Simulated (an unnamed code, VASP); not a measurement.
**NaF2 in VASP and in the unnamed code**

```xyz
3
Lattice="3.4489 0.0000 0.0000 -1.7245 2.9869 0.0000 0.0000 0.0000 5.3458" Properties=species:S:1:pos:R:3 pbc="T T T"
Na    0.0000    0.0000    0.0000
F     0.0000    1.9912    1.3365
F     1.7245    0.9956    4.0094
```

Change from the starting cell: ordered vacancies on the cation sites of nickel arsenide (P-3m1, No. 164).

Alike in both runs: task relaxation of cell and atoms; functional PBE; k mesh 6 × 6 × 4; occupations gaussian, width 0.1 eV; collinear spin.

|  | VASP | unnamed code |
| --- | --- | --- |
| version | VASP 6.6.1 | unnamed code |
| potentials or method | VASP PAW PBE potentials, release 64 (Na_pv, F), cutoff 600 eV | scalar-relativistic, plane waves, PAW |
| valence electrons in the cell | 21 | 23 |

|  | VASP | unnamed code | unnamed code less VASP |
| --- | --- | --- | --- |
| gap on the k mesh at the Fermi level, each at its own relaxed structure (eV) | none | none | - |
| net moment per atom (μB) | 0.33 | 0.33 | 0.000 |
| size of the moment on the site where the two differ most (μB) | 0.45 | 0.49 | +0.043 |
| relaxed volume (Å³/atom) | 14.04 | 14.30 | +0.259 |
| relaxed cell length with the largest relative difference (Å) | 3.669 | 3.730 | +0.0607 |

Site moments also hang on the region over which each program counts them. A gap of «none» marks a metal or a gap that the smearing closes. VASP's potentials hold 21 valence electrons a cell and the unnamed code's 23, so a difference there can come from the potentials and not from the codes.

Noted on VASP's run: the volume moved by over 15 %.

How long it took:

- unnamed code: 54 s of wall time on 1 thread of an Arm Neoverse N1, started by `dft run input.yaml --threads 1 --pin off --max-ram 2048MiB --backend cpu --events-out ev --progress --plain --runs-dir out`.

Each time is that of a single run on a host shared with other jobs, which can slow it. The unnamed code's time covers its whole relaxation, of 12 steps. The unnamed code was a development build.
